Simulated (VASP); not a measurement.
Li2O, 3 atoms in the cell. It takes space group Cmmm (No. 65, orthorhombic). The conventional cell has a = 3.358 Å, b = 5.801 Å, c = 4.348 Å, α = 90.00°, β = 90.00°, γ = 90.00°. Li (site symmetry m2m) has 3 O at 1.93 to 1.94 Å and 3 Li at 1.94 Å within 2.6 Å. Within 2.6 Å of O (site symmetry mmm) lie 6 Li at 1.93 to 1.94 Å. The cell was built from a structure type or drawn by symmetry, and may not be a known phase.

| Quantity | Value |
| --- | --- |
| Program | VASP 6.6.1 |
| Task | single point |
| Functional | PBE |
| Potentials or basis | VASP PAW PBE potentials, release 64 (Li_sv, O) |
| Cutoff | 750 eV |
| k mesh | 5 × 5 × 3 |
| Occupations | gaussian, width 0.15 eV |
| Spin | no spin polarisation |
| Dipole correction | no |
| Further INCAR settings | ALGO = Normal; EDIFF = 1e-06; NBANDS = 13 |

Potentials or basis: VASP PAW PBE potentials, release 64 (Li_sv, O).

The run is started by

```console
$ cat potpaw_PBE.64/Li_sv/POTCAR potpaw_PBE.64/O/POTCAR > POTCAR
$ mpirun -np 1 vasp_std > vasp.out
```

Hardware: 1 thread of Intel(R) Xeon(R) Platinum 8488C (Sapphire Rapids), with other jobs on the host.

Question: Estimate the wall time of this run.

Answer: Wall time 25 s on 1 thread of Intel(R) Xeon(R) Platinum 8488C (Sapphire Rapids), with other jobs on the host, peak memory 0.18 GiB. Counts: scf iterations 14, k points 18.
